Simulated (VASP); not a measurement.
Set up this calculation in VASP 6.6.1, as the native input.

* Task: single point
* Functional: PBEsol
* Potentials or basis: VASP PAW PBE potentials, release 64 (Hg, Te)
* Cutoff: 520 eV
* k mesh: 3 × 3 × 2
* Occupations: gaussian, width 0.02 eV
* Spin: no spin polarisation
* Dipole correction: no
* Further INCAR settings: ALGO = Normal; EDIFF = 1e-07; NBANDS = 36

The structure of HgTe lies in POSCAR:

```
HgTe
1.0
    4.6123842994      0.0000000000      0.0000000000
   -2.3061921497      3.9944419753      0.0000000000
    0.0000000000      0.0000000000      9.8556178122
Hg Te
3 3
Direct
    0.3478633881      0.3478633881      0.0000000000
    0.0000000000      0.6521366119      0.6666666667
    0.6521366119      0.0000000000      0.3333333333
    0.4630873180      0.4630873180      0.5000000000
    0.0000000000      0.5369126820      0.1666666667
    0.5369126820      0.0000000000      0.8333333333
```

One way to write it, as run:

INCAR

```
SYSTEM = HgTe
  ALGO = Normal
  EDIFF = 1E-7
  ENCUT = 520
  GGA = PS
  ISIF = 2
  ISMEAR = 0
  LASPH = .True.
  LCHARG = .False.
  LREAL = .False.
  LWAVE = .False.
  NBANDS = 36
  NELM = 60
  PREC = Accurate
  SIGMA = 0.02
```

KPOINTS

```
k-points
0
Gamma
  3 3 2
  0 0 0
```

Potentials or basis: VASP PAW PBE potentials, release 64 (Hg, Te).

Launch:

```sh
$ cat potpaw_PBE.64/Hg/POTCAR potpaw_PBE.64/Te/POTCAR > POTCAR
$ mpirun -np 1 vasp_std > vasp.out
```

Results of the run:

| Quantity | Value |
| --- | --- |
| Pressure | 0.2 GPa |
| Largest force | 0.037 eV/Å |
| Band gap on the k mesh | 0.38 eV (least direct gap 0.43 eV) |

Caveat: the k points lie up to 0.52 Å⁻¹ apart; the PAW data sets were made with another functional, which shifts forces and pressure a little; spin-orbit coupling is left out, which moves the levels of the heavy elements.

Run time: 55 s on 1 thread of AMD EPYC 7R13 Processor (Zen 3), on a shared host, peak memory 0.28 GiB.
